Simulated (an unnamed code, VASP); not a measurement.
One calculation of CaCd3N, two programs

INCAR

```
SYSTEM = CaCd3N
ALGO = Normal
EDIFF = 1E-6
ENCUT = 520
GGA = PE
ISIF = 2
ISMEAR = 0
LASPH = .TRUE.
LCHARG = .FALSE.
LREAL = .FALSE.
LWAVE = .FALSE.
NBANDS = 62
NELM = 100
PREC = Accurate
SIGMA = 0.2
```

KPOINTS

```
k-points
0
G
  4 4 2
  0 0 0
```

The input POSCAR:

```
CaCd3N
1.0
    0.0000000000      4.8075697323      0.0000000000
    0.0000000000      0.0000000000      4.8075697323
    9.6151394647      0.0000000000      0.0000000000
Ca Cd N
2 6 2
Direct
    0.5000000000      0.5000000000      0.2500000000
    0.5000000000      0.5000000000      0.7500000000
    0.0000000000      1.0000000000      0.2500000000
    0.0000000000      1.0000000000      0.7500000000
    0.5000000000      0.0000000000      0.0000000000
    0.5000000000      0.0000000000      0.5000000000
    0.0000000000      0.5000000000      0.0000000000
    0.0000000000      0.5000000000      0.5000000000
    0.0000000000      1.0000000000      0.0000000000
    0.0000000000      1.0000000000      0.5000000000
```

Input for the unnamed code:

```yaml
crystal:
  lattice:
    - [0.0, 4.8075697323, 0.0]
    - [0.0, 0.0, 4.8075697323]
    - [9.6151394647, 0.0, 0.0]
  atoms:
    - { symbol: Ca, position: [0.5, 0.5, 0.25] }
    - { symbol: Ca, position: [0.5, 0.5, 0.75] }
    - { symbol: Cd, position: [0.0, 1.0, 0.25] }
    - { symbol: Cd, position: [0.0, 1.0, 0.75] }
    - { symbol: Cd, position: [0.5, 0.0, 0.0] }
    - { symbol: Cd, position: [0.5, 0.0, 0.5] }
    - { symbol: Cd, position: [0.0, 0.5, 0.0] }
    - { symbol: Cd, position: [0.0, 0.5, 0.5] }
    - { symbol: "N", position: [0.0, 1.0, 0.0] }
    - { symbol: "N", position: [0.0, 1.0, 0.5] }
basis:
  ecutwfc: 420
kpoints:
  mp_grid: { grid: [4, 4, 2] }
hamiltonian:
  xc: pbe
scf:
  occupations: { method: gaussian, width: 0.2 }
  lower_state_search: "off"
output:
  forces: true
  stress: true
  eigenvalues: true
```

Alike in both runs: task single point; functional PBE; k mesh 4 × 4 × 2; occupations gaussian, width 0.2 eV; no spin polarisation.

|  | VASP | unnamed code |
| --- | --- | --- |
| version | VASP 6.6.1 | unnamed code |
| potentials or method | VASP PAW PBE potentials, release 64 (Ca_sv, Cd, N) | scalar-relativistic, plane waves, PAW |
| plane-wave cutoff (eV) | 520 | 420 |
| valence electrons in the cell | 102 | 150 |

```csv
,VASP,unnamed code,unnamed code less VASP
gap on the k mesh at the Fermi level (eV),none,none,-
pressure (GPa),0.3,-0.1,-0.31
```

A gap of «none» marks a metal or a gap that the smearing closes. VASP's potentials hold 102 valence electrons a cell and the unnamed code's 150, so a difference there can come from the potentials and not from the codes.

How long it took:

- unnamed code: 11 s of wall time on 1 thread of an Intel Xeon Platinum 8259CL (Skylake/Cascade Lake), started by `dft run input.yaml --threads 1 --pin off --max-ram 2048MiB --backend cpu --events-out ev --progress --plain --runs-dir out`.

Each time is that of a single run on a shared host, so it is rough. A run may also have computed things that aren't shown. The unnamed code was a development build.
